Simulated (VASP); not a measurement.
# ScAsSe4 in VASP: relaxation of cell and atoms with PBE

Aim: the relaxation of cell and atoms of ScAsSe4 with PBE.

All numbers are computed with VASP 6.6.1; they aren't measurements. Logs are shortened: lines on timing, memory, paths and dates and some standing lists are left out, and cuts for length are marked.

### Step 1. The cell of the first run

The cell holds a slab with vacuum, 6 atoms: a = 3.272 Å, b = 3.272 Å, c = 22.339 Å, α = 90.00°, β = 90.00°, γ = 120.00°.

The cell was generated, and may not be a known phase.

### Step 2. Relaxation of cell and atoms, PBE

The input, INCAR:

```
SYSTEM = ScAsSe4
PREC = Accurate
ENCUT = 500
EDIFF = 1E-7
ISMEAR = 0
SIGMA = 0.15
LREAL = .FALSE.
LASPH = .TRUE.
NELM = 120
ALGO = Normal
ISIF = 3
LWAVE = .FALSE.
LCHARG = .FALSE.
GGA = PE
IBRION = 2
NSW = 36
EDIFFG = -0.08
GGA_COMPAT = .FALSE.
NELMIN = 4
```

The input, KPOINTS:

```
regular mesh
0
G
  4 4 1
  0 0 0
```

The input, POSCAR:

```
ScAsSe4
1.0
    3.2721136500      0.0000000000      0.0000000000
   -1.6360568300      2.8337335500      0.0000000000
    0.0000000000      0.0000000000     22.3387432300
Sc As Se
1 1 4
Direct
    0.3333333300      0.6666666700      0.4510842000
    0.0000000000      0.0000000000      0.1507937500
    0.0000000000      0.0000000000      0.5246478300
    0.3333333300      0.6666666700      0.0770303800
    0.3333333300      0.6666666700      0.2245993600
    0.0000000000      0.0000000000      0.3774495100
```

Potentials or basis: VASP PAW PBE potentials, release 64 (Sc_sv, As, Se).

The run is started by

```
cat potpaw_PBE.64/Sc_sv/POTCAR potpaw_PBE.64/As/POTCAR potpaw_PBE.64/Se/POTCAR > POTCAR
mpirun -np 1 vasp_std > vasp.out
```

OUTCAR:

```text
SYSTEM = ScAsSe4
   PREC = Accurate
   ENCUT = 500
   EDIFF = 1E-7
   ISMEAR = 0
   LREAL = .FALSE.
   LASPH = .TRUE.
   NELM = 120
   ISIF = 3
   GGA = PE
   IBRION = 2
   NSW = 36
   EDIFFG = -0.08
   NELMIN = 4

 ion  position               nearest neighbor table
   1  0.333  0.667  0.451-   3 2.50   3 2.50   3 2.50   6 2.50   6 2.50   6 2.50
   2  0.000  0.000  0.151-   4 2.51   4 2.51   4 2.51   5 2.51   5 2.51   5 2.51
   3  0.000  0.000  0.525-   1 2.50   1 2.50   1 2.50
   4  0.333  0.667  0.077-   2 2.51   2 2.51   2 2.51
   5  0.333  0.667  0.225-   2 2.51   2 2.51   2 2.51
   6  0.000  0.000  0.377-   1 2.50   1 2.50   1 2.50

  LATTYP: Found a hexagonal cell.
 ALAT       =     3.2721136500
 C/A-ratio  =     6.8270071334

  Lattice vectors:

 A1 = (   3.2721136500,   0.0000000000,   0.0000000000)
 A2 = (  -1.6360568300,   2.8337335500,   0.0000000000)
 A3 = (   0.0000000000,   0.0000000000,  22.3387432300)

Analysis of symmetry for initial positions (statically):
=====================================================================
 Subroutine PRICEL returns:
 Original cell was already a primitive cell.

 Routine SETGRP: Setting up the symmetry group for a
 hexagonal supercell.

 Subroutine GETGRP returns: Found  6 space group operations
 (whereof  6 operations were pure point group operations)
 out of a pool of 24 trial point group operations.

The static configuration has the point symmetry C_3v.

Analysis of symmetry for dynamics (positions and initial velocities):
=====================================================================
 Subroutine PRICEL returns:
 Original cell was already a primitive cell.

 Routine SETGRP: Setting up the symmetry group for a
 hexagonal supercell.

 Subroutine GETGRP returns: Found  6 space group operations
 (whereof  6 operations were pure point group operations)
 out of a pool of 24 trial point group operations.

The dynamic configuration has the point symmetry C_3v.

 Subroutine INISYM returns: Found  6 space group operations
 (whereof  6 operations are pure point group operations),
 and found     1 'primitive' translations

----------------------------------------------------------------------------------------

                                     Primitive cell

  volume of cell :     207.1315

  direct lattice vectors                    reciprocal lattice vectors
     3.272113650  0.000000000  0.000000000     0.305612857  0.176445665  0.000000000
    -1.636056830  2.833733550  0.000000000     0.000000000  0.352891330  0.000000000
     0.000000000  0.000000000 22.338743230     0.000000000  0.000000000  0.044765276

  length of vectors
     3.272113650  3.272113657 22.338743230     0.352891330  0.352891330  0.044765276

  position of ions in fractional coordinates (direct lattice)
     0.333333330  0.666666670  0.451084200
     0.000000000  0.000000000  0.150793750
     0.000000000  0.000000000  0.524647830
     0.333333330  0.666666670  0.077030380
     0.333333330  0.666666670  0.224599360
     0.000000000  0.000000000  0.377449510

  ion indices of the primitive-cell ions
   primitive index   ion index
                 1           1
                 2           2
                 3           3
                 4           4
                 5           5
                 6           6

----------------------------------------------------------------------------------------

 KPOINTS: regular mesh

Automatic generation of k-mesh.
 Grid dimensions read from file:
 generate k-points for:    4    4    1

 Generating k-lattice:

  Cartesian coordinates                     Fractional coordinates (reciprocal lattice)
     0.076403214  0.044111416  0.000000000     0.250000000  0.000000000  0.000000000
     0.000000000  0.088222832  0.000000000     0.000000000  0.250000000  0.000000000
     0.000000000  0.000000000  0.044765276     0.000000000  0.000000000  1.000000000

  Length of vectors
     0.088222833  0.088222832  0.044765276

  Shift w.r.t. Gamma in fractional coordinates (k-lattice)
     0.000000000  0.000000000  0.000000000

 Subroutine IBZKPT returns following result:
 ===========================================

 Found      4 irreducible k-points:

 Following reciprocal coordinates:
            Coordinates               Weight
  0.000000  0.000000  0.000000      1.000000
  0.250000  0.000000  0.000000      6.000000
  0.500000  0.000000  0.000000      3.000000
  0.250000  0.250000  0.000000      6.000000
   k-points           NKPTS =      4   k-points in BZ     NKDIM =      4   number of bands    NBANDS=     24
   number of dos      NEDOS =    301   number of ions     NIONS =      6
   total plane-waves  NPLWV =  96768
   dimension x,y,z NGX =    24 NGY =   24 NGZ =  168
   dimension x,y,z NGXF=    48 NGYF=   48 NGZF=  336
   ions per type =               1   1   4
   NGX,Y,Z   is equivalent  to a cutoff of  12.19, 12.19, 12.50 a.u.
   NGXF,Y,Z  is equivalent  to a cutoff of  24.39, 24.39, 25.01 a.u.
 SYSTEM =  ScAsSe4
   PREC   = accura    normal or accurate (medium, high low for compatibility)
   ISTART =      0    job   : 0-new  1-cont  2-samecut
   ICHARG =      2    charge: 1-file 2-atom 10-const
   ISPIN  =      1    spin polarized calculation?
   LNONCOLLINEAR =      F non collinear calculations
   LSORBIT =      F    spin-orbit coupling
   LASPH  =      T    aspherical Exc in radial PAW
   ENCUT  =  500.0 eV  36.75 Ry    6.06 a.u.   5.97  5.97 40.73*2*pi/ulx,y,z
   NELM   =    120;   NELMIN=  4; NELMDL= -5     # of ELM steps
   EDIFF  = 0.1E-06   stopping-criterion for ELM
   LREAL  =      F    real-space projection
   EDIFFG = -.8E-01   stopping-criterion for IOM
   NSW    =     36    number of steps for IOM
   IBRION =      2    ionic relax: 0-MD 1-quasi-New 2-CG
   NFREE  =      1    steps in history (QN), initial steepest desc. (CG)
   ISIF   =      3    stress and relaxation
   ISYM   =      2    0-nonsym 1-usesym 2-fastsym
   POTIM  = 0.5000    time-step for ionic-motion
   TEBEG  =    0.0;   TEEND  =   0.0 temperature during run
   PSTRESS=    0.0 pullay stress
   NELECT =      40.0000    total number of electrons
   NUPDOWN=      -1.0000    fix difference up-down
   EMIN   =  10.00;   EMAX   =-10.00  energy-range for DOS
   EFERMI =   0.00;   METHOD = LEGACY
   ISMEAR =     0;   SIGMA  =   0.15  broadening in eV -4-tet -1-fermi 0-gaus
   EFERMI_NEDOS =   21; number of points for ismear=-14 and -15
   IALGO  =     38    algorithm
   IMIX   =      4    mixing-type and parameters
     AMIX     =   0.40;   BMIX     =  1.00
     AMIX_MAG =   1.60;   BMIX_MAG =  1.00
  volume/ion in A,a.u.               =      34.52       232.97
  Fermi-wavevector in a.u.,A,eV,Ry     =   0.946265  1.788182 12.182895  0.895417
  Thomas-Fermi vector in A             =   2.074246
   LORBIT       =      0    0 simple, 1 ext, 2 COOP (PROOUT), +10 PAW based schemes
   GGA     = PE    functional components
   LHFCALC =     F    Hartree Fock is set to
   AEXX    =    0.0000 exact exchange contribution
   IVDW    =     0    specifies the selected vdW correction
   LEPSILON=     F    determine dielectric tensor
   LRPA    =     F    only Hartree local field effects (RPA)
 conjugate gradient relaxation of ions
 non-spin polarized calculation
 Gauss-broadening in eV      SIGMA  =   0.15
  energy-cutoff  :      500.00
  volume of cell :      207.13
 maximum number of plane-waves:      5268
 NGX is ok and might be reduce to    24
   NGX = 11   NGY = 11   NGZ = 81

--------------------------------------- Ionic step        1  -------------------------------------------

 number of electron      39.9999997 magnetization

 Free energy of the ion-electron system (eV)
  ---------------------------------------------------
  ext. energy  EPLUGINS =         0.00000000
  ---------------------------------------------------
  free energy    TOTEN  =       -25.16120229 eV

  energy without entropy =      -25.05897325  energy(sigma->0) =      -25.11008777

 E-fermi :   0.5312     XC(G=0):  -6.4413

 val. band max:        0.4571521563   @ k =   0.2500   0.0000   0.0000
 cond. band min:       0.5605072480   @ k =   0.2500   0.0000   0.0000
 fundamental gap:      0.1033550916
 Fermi energy:         0.5311803978

 k-point     1 :       0.0000    0.0000    0.0000
  band No.  band energies     occupation
      1     -47.5268      2.00000
      2     -26.3321      2.00000
      3     -26.1481      2.00000
      4     -26.1481      2.00000
      5     -16.5608      2.00000
      6     -14.0367      2.00000
[... 16 lines left out ...]
     23       3.4009      0.00000
     24       3.4009      0.00000
[... 301 lines left out ...]
 POSITION                                       TOTAL-FORCE (eV/Angst)
 -----------------------------------------------------------------------------------
     -0.00000      2.02801     10.72183        -0.000000      0.000000     -0.018571
     -0.00000     -0.00000      3.58705        -0.000000     -0.000000      0.031876
     -1.75631      3.04201     12.54930         0.000000      0.000000     -0.040643
     -0.00000      2.02801      1.76209        -0.000000     -0.000000      0.018603
     -0.00000      2.02801      5.40260         0.000000      0.000000     -0.077738
     -0.00000     -0.00000      8.89822        -0.000000     -0.000000      0.086472
 -----------------------------------------------------------------------------------
    total drift:                                0.000033     -0.000019      0.000181

  FREE ENERGIE OF THE ION-ELECTRON SYSTEM (eV)
  ---------------------------------------------------
  free  energy   TOTEN  =       -27.0972846361 eV

  energy  without entropy=      -26.9977982274  energy(sigma->0) =      -27.04754143

--------------------------------------- Ionic step        7  -------------------------------------------

 number of electron      40.0000003 magnetization

 Free energy of the ion-electron system (eV)
  ---------------------------------------------------
  ext. energy  EPLUGINS =         0.00000000
  ---------------------------------------------------
  free energy    TOTEN  =       -27.10152434 eV

  energy without entropy =      -26.99445312  energy(sigma->0) =      -27.04798873

 E-fermi :  -0.8823     XC(G=0):  -5.8776

 val. band max:       -0.8901827331   @ k =   0.0000   0.0000   0.0000
 cond. band min:      -0.8638654428   @ k =   0.2500   0.0000   0.0000
 fundamental gap:      0.0263172902
 Fermi energy:        -0.8822723386

 k-point     1 :       0.0000    0.0000    0.0000
  band No.  band energies     occupation
      1     -49.8311      2.00000
      2     -28.4523      2.00000
      3     -28.4523      2.00000
      4     -28.3889      2.00000
      5     -15.5340      2.00000
      6     -13.9143      2.00000
[... 16 lines left out ...]
     23       1.7222      0.00000
     24       1.7222      0.00000
[... 101 lines left out ...]
 POSITION                                       TOTAL-FORCE (eV/Angst)
 -----------------------------------------------------------------------------------
     -0.00000      2.03886     10.66772        -0.000000      0.000000     -0.015666
     -0.00000     -0.00000      3.56971        -0.000000     -0.000000      0.034201
      3.53140     -0.00000     12.48120        -0.000000     -0.000000      0.055723
     -0.00000      2.03886      1.75582         0.000000      0.000000     -0.028259
     -0.00000      2.03886      5.37178         0.000000      0.000000     -0.029766
     -0.00000     -0.00000      8.86049         0.000000      0.000000     -0.016234
 -----------------------------------------------------------------------------------
    total drift:                                0.000033     -0.000019      0.000031

  FREE ENERGIE OF THE ION-ELECTRON SYSTEM (eV)
  ---------------------------------------------------
  free  energy   TOTEN  =       -27.1015243411 eV

  energy  without entropy=      -26.9944531173  energy(sigma->0) =      -27.04798873

 reached required accuracy - stopping structural energy minimisation
```

Run time: 8.9 min. Hardware: 1 thread of Intel Xeon 8481C, shared host; peak memory 0.32 GiB.

Results:

```yaml
Free_energy: -27.1015 eV
Relaxed_cell: a = 3.531 Å, b = 3.531 Å, c = 23.652 Å, α = 90.00°, β = 90.00°, γ = 120.00°
Space_group_after_relaxing_to_0.1_Å: P3m1 (No. 156)
Energy_gained_by_relaxing: 323.4 meV/atom
Ionic_steps: 7
Largest_force_after_relaxing: 0.056 eV/Å
Band_gap_on_the_k_mesh: zero (bands 20 and 21 overlap by 1.15 eV)
```

Forces in eV/Å, atoms in the order of the input:
```
Sc   0.000  0.000 -0.016
As   0.000  0.000  0.034
Se   0.000  0.000  0.056
Se   0.000  0.000 -0.028
Se   0.000  0.000 -0.030
Se   0.000  0.000 -0.016
```

Step by step:
```tsv
step	energy change (eV)	largest force (eV/Å)	pressure (GPa)	volume (Å³)
1	0.0000	3.0636	12.95	207.13
2	-0.7294	1.9079	-4.82	302.54
3	-1.9034	0.3740	0.03	253.28
4	-1.9046	0.3258	0.19	252.25
5	-1.9045	0.2801	0.35	251.29
6	-1.9361	0.0865	0.19	254.00
7	-1.9403	0.0557	0.12	255.45
```

Final structure:
```
Sc As Se
1.0
     3.53140    0.00000    0.00000
    -1.76570    3.05828    0.00000
     0.00000    0.00000   23.65230
Sc As Se
1 1 4
Direct
  0.33333 0.66667 0.45102
  0.00000 0.00000 0.15092
  0.00000 0.00000 0.52769
  0.33333 0.66667 0.07423
  0.33333 0.66667 0.22711
  0.00000 0.00000 0.37461
```

Caveat: the k points lie up to 0.51 Å⁻¹ apart in the final cell, too coarse for converged energies and pressures of a metal; the volume moved by over 15 % at a fixed basis, so the end points are rough; there is no dipole correction, which matters where the two faces differ; the relaxation moved the vacuum too, so the length across it says nothing of the material; the relaxation stopped at a loose force limit of 0.08 eV/Å, so its end isn't a converged minimum.

The gap in the log of VASP goes by the Fermi energy; the results here count the filled bands.